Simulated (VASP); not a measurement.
# CaB15N16 (a cell with a defect) in VASP: further runs, part 2 of 2

VASP 6.6.1. Earlier steps stand in the parts before.

### 3 Relaxation of the atoms, PBE

INCAR

```
SYSTEM = CaB15N16
  ALGO = Normal
  EDIFF = 1E-6
  EDIFFG = -0.03
  ENCUT = 520
  GGA = PE
  IBRION = 2
  ISIF = 2
  ISMEAR = 0
  LASPH = .True.
  LCHARG = .False.
  LREAL = Auto
  LWAVE = .False.
  NELECT = 136.0
  NELM = 60
  NSW = 100
  PREC = Accurate
  SIGMA = 0.01
```

KPOINTS

```
Automatic mesh
0
Gamma
  1 1 1
  0.25 0.25 0.25
```

POSCAR

```
CaB15N16
1.0
   -3.6241103800      3.6241103800     -3.6241103800
    3.6241103800      3.6241103800      3.6241103800
    3.6241103800     -3.6241103800     -3.6241103800
B Ca N
15 1 16
Direct
    0.0000000000      0.0000000000      0.0000000000
    0.0000000000      0.2500000000      0.7500000000
    0.0000000000      0.5000000000      0.5000000000
    0.0000000000      0.7500000000      0.2500000000
    0.2500000000      0.0000000000      0.7500000000
    0.2500000000      0.5000000000      0.2500000000
    0.2500000000      0.7500000000      0.0000000000
    0.5000000000      0.0000000000      0.5000000000
    0.5000000000      0.2500000000      0.2500000000
    0.5000000000      0.5000000000      0.0000000000
    0.5000000000      0.7500000000      0.7500000000
    0.7500000000      0.0000000000      0.2500000000
    0.7500000000      0.2500000000      0.0000000000
    0.7500000000      0.5000000000      0.7500000000
    0.7500000000      0.7500000000      0.5000000000
    0.2500000000      0.2500000000      0.5000000000
    0.0000000000      0.0000000000      0.2500000000
    0.0000000000      0.2500000000      0.0000000000
    0.0000000000      0.5000000000      0.7500000000
    0.0000000000      0.7500000000      0.5000000000
    0.2500000000      0.0000000000      0.0000000000
    0.2500000000      0.2500000000      0.7500000000
    0.2500000000      0.5000000000      0.5000000000
    0.2500000000      0.7500000000      0.2500000000
    0.5000000000      0.0000000000      0.7500000000
    0.5000000000      0.2500000000      0.5000000000
    0.5000000000      0.5000000000      0.2500000000
    0.5000000000      0.7500000000      0.0000000000
    0.7500000000      0.0000000000      0.5000000000
    0.7500000000      0.2500000000      0.2500000000
    0.7500000000      0.5000000000      0.0000000000
    0.7500000000      0.7500000000      0.7500000000
```

Potentials or basis: VASP PAW PBE potentials, release 64 (B, Ca_sv, N).

Command:

```bash
$ cat potpaw_PBE.64/B/POTCAR potpaw_PBE.64/Ca_sv/POTCAR potpaw_PBE.64/N/POTCAR > POTCAR
$ mpirun -np 1 vasp_std > vasp.out
```

Wall time 6.2 min (1 thread of Intel Xeon Platinum 8488C (Sapphire Rapids), shared host); peak memory 0.35 GiB.

The run converged. Its results:

```yaml
Free_energy: -254.2498 eV
Largest_force_after_relaxing: 0.007 eV/Å
```

Forces in eV/Å, atoms in the order of the input:
```
B    0.004  0.005 -0.004
B   -0.004  0.004  0.005
B   -0.004 -0.005 -0.004
B    0.004  0.004 -0.005
B   -0.005  0.004  0.004
B   -0.005 -0.004 -0.004
B    0.000  0.000  0.000
B    0.004 -0.005  0.004
B    0.004 -0.004  0.005
B   -0.004  0.005  0.004
B   -0.004 -0.004 -0.005
B    0.005  0.004 -0.004
B    0.000  0.000  0.000
B    0.005 -0.004  0.004
B    0.000  0.000  0.000
Ca   0.000  0.000  0.000
N    0.001  0.001 -0.001
N    0.001 -0.001  0.001
N    0.001  0.001 -0.001
N    0.001 -0.001  0.001
N   -0.001 -0.001 -0.001
N   -0.001  0.001  0.001
N   -0.001 -0.001 -0.001
N   -0.001  0.001  0.001
N    0.001  0.001 -0.001
N    0.001 -0.001  0.001
N    0.001  0.001 -0.001
N    0.001 -0.001  0.001
N   -0.001 -0.001 -0.001
N   -0.001  0.001  0.001
N   -0.001 -0.001 -0.001
N   -0.001  0.001  0.001
```

Final structure:
```
B Ca N
1.0
    -3.62411    3.62411   -3.62411
     3.62411    3.62411    3.62411
     3.62411   -3.62411   -3.62411
B Ca N
15 1 16
Direct
  0.98618 0.98618 0.98971
  0.00353 0.25000 0.76382
  0.00353 0.51382 0.50000
  0.98618 0.73971 0.23618
  0.25000 0.00353 0.76382
  0.25000 0.51382 0.25353
  0.25000 0.75000 0.00000
  0.51382 0.00353 0.50000
  0.51382 0.25000 0.25353
  0.49647 0.49647 0.01029
  0.49647 0.76029 0.74647
  0.73971 0.98618 0.23618
  0.75000 0.25000 0.00000
  0.76029 0.49647 0.74647
  0.75000 0.75000 0.50000
  0.25000 0.25000 0.50000
  0.93713 0.93713 0.18713
  0.99453 0.25000 0.00675
  0.01223 0.50547 0.75547
  0.99453 0.75675 0.50000
  0.25000 0.99453 0.00675
  0.25000 0.25000 0.81287
  0.25000 0.56287 0.50000
  0.25000 0.75675 0.24453
  0.50547 0.01223 0.75547
  0.56287 0.25000 0.50000
  0.50547 0.50547 0.26223
  0.48777 0.74325 0.99325
  0.75675 0.99453 0.50000
  0.75675 0.25000 0.24453
  0.74325 0.48777 0.99325
  0.74325 0.74325 0.73777
```

Levels at points of the mesh, in eV from the Fermi level:
```tsv
k point	band 65	band 66	band 67	band 68	band 69	band 70	band 71	band 72
(0.25, 0.25, 0.25)	-0.99	-0.08	-0.08	-0.08	5.94	5.94	6.36	6.36
```

Caveat: the k points lie up to 1.23 Å⁻¹ apart, too coarse for converged energies, forces and pressures; the cell carries a net charge on a neutralising background, which shifts energy and pressure; the cell is charged against a uniform background, so pressure and absolute levels hang on convention.

### 4 Relaxation of the atoms, PBE

INCAR

```
PREC = Accurate
ENCUT = 520
EDIFF = 1E-6
ISMEAR = 0
SIGMA = 0.01
LREAL = Auto
LASPH = T
NELM = 60
ALGO = Normal
ISIF = 2
LWAVE = F
LCHARG = F
GGA = PE
IBRION = 2
NSW = 100
EDIFFG = -0.03
NELECT = 134.0
```

KPOINTS is that of step 3.

POSCAR is that of step 3.

Command:

```bash
$ cat potpaw_PBE.64/B/POTCAR potpaw_PBE.64/Ca_sv/POTCAR potpaw_PBE.64/N/POTCAR > POTCAR
$ mpirun -np 1 vasp_std > vasp.out
```

Run time: 5.1 min. Hardware: 1 thread of Intel Xeon Platinum 8488C (Sapphire Rapids), shared host; peak memory 0.35 GiB.

The run converged. Its results:

```
Free energy                  : -270.2239 eV
Energy gained by relaxing    : 492.6 meV/atom
Ionic steps                  : 10
Largest force after relaxing : 0.021 eV/Å
```

Forces in eV/Å, atoms in the order of the input:
```
B    0.000  0.005  0.000
B    0.000  0.000  0.005
B    0.000 -0.005  0.000
B    0.000  0.000 -0.005
B   -0.005  0.000  0.000
B   -0.005  0.000  0.000
B    0.000  0.000  0.000
B    0.000 -0.005  0.000
B    0.000  0.000  0.005
B    0.000  0.005  0.000
B    0.000  0.000 -0.005
B    0.005  0.000  0.000
B    0.000  0.000  0.000
B    0.005  0.000  0.000
B    0.000  0.000  0.000
Ca   0.000  0.000  0.000
N   -0.003 -0.003  0.003
N   -0.008  0.008 -0.018
N   -0.018 -0.008  0.008
N   -0.008  0.018 -0.008
N    0.018  0.008  0.008
N    0.003 -0.003 -0.003
N    0.003  0.003  0.003
N    0.018 -0.008 -0.008
N   -0.008 -0.008  0.018
N   -0.003  0.003 -0.003
N   -0.008 -0.018  0.008
N   -0.018  0.008 -0.008
N    0.008  0.018  0.008
N    0.008 -0.008 -0.018
N    0.008  0.008  0.018
N    0.008 -0.018 -0.008
```

Step by step:
```
step  energy change (eV)  largest force (eV/Å)  pressure (GPa)
   1              0.0000               21.0602           32.16
   2             11.1168               18.5417           35.41
   3            -14.6296                1.9285           20.88
   4            -14.6413                1.8761           20.93
   5            -15.3792                1.5109           20.64
   6            -15.6057                0.7876           20.39
   7            -15.7443                0.2697           21.35
   8            -15.7561                0.1575           21.08
   9            -15.7639                0.0461           21.13
  10            -15.7644                0.0213           21.11
```

Final structure:
```xyz
32
Lattice="-3.6241 3.6241 -3.6241 3.6241 3.6241 3.6241 3.6241 -3.6241 -3.6241" Properties=species:S:1:pos:R:3 pbc="T T T"
B     3.5839    3.5846   -3.5839
B     0.0402    1.7719   -5.4757
B     0.0402    3.6636   -3.5839
B    -0.0402    5.3960   -1.7726
B     5.4757    1.7719   -0.0402
B     1.8515    1.8522    0.0402
B     1.8121    3.6241    1.8121
B     3.5839    3.6636   -0.0402
B    -0.0402    1.8522   -1.8515
B     0.0402    3.5846   -0.0402
B     3.6643    1.8522   -1.7726
B     1.7726    5.3960    0.0402
B    -1.8121    3.6241   -1.8121
B     1.7726    1.8522   -3.6643
B     1.8121    3.6241   -1.8121
Ca    1.8121    0.0000   -1.8121
N     0.6649    6.1011   -0.6649
N    -2.6762    4.4883   -2.7311
N     4.5172   -0.8642   -0.9479
N     0.9479    4.5431   -2.6762
N     2.7311    4.4883    2.6762
N     2.9592   -1.1471   -2.9592
N     2.9592    1.1471   -0.6649
N     2.7311    2.7599    0.9479
N     0.9479   -0.8642   -4.5172
N     0.6649    1.1471   -2.9592
N     0.9479    2.7051   -0.9479
N     4.5172    0.8642   -2.6762
N     2.6762    4.5431   -0.9479
N    -0.9479    2.7599   -2.7311
N     2.6762    0.8642   -4.5172
N     2.6762    2.7051   -2.6762
```

Levels at points of the mesh, in eV from the Fermi level:
```
           k point  band 64  band 65  band 66  band 67  band 68  band 69  band 70  band 71  band 72  band 73
(0.25, 0.25, 0.25)    -1.43    -0.97     0.00     0.00     0.00     6.06     6.06     6.52     6.52     6.52
```

Caveat: the k points lie up to 1.23 Å⁻¹ apart, too coarse for converged energies, forces and pressures; the cell carries a net charge on a neutralising background, which shifts energy and pressure; the cell is charged against a uniform background, so pressure and absolute levels hang on convention.
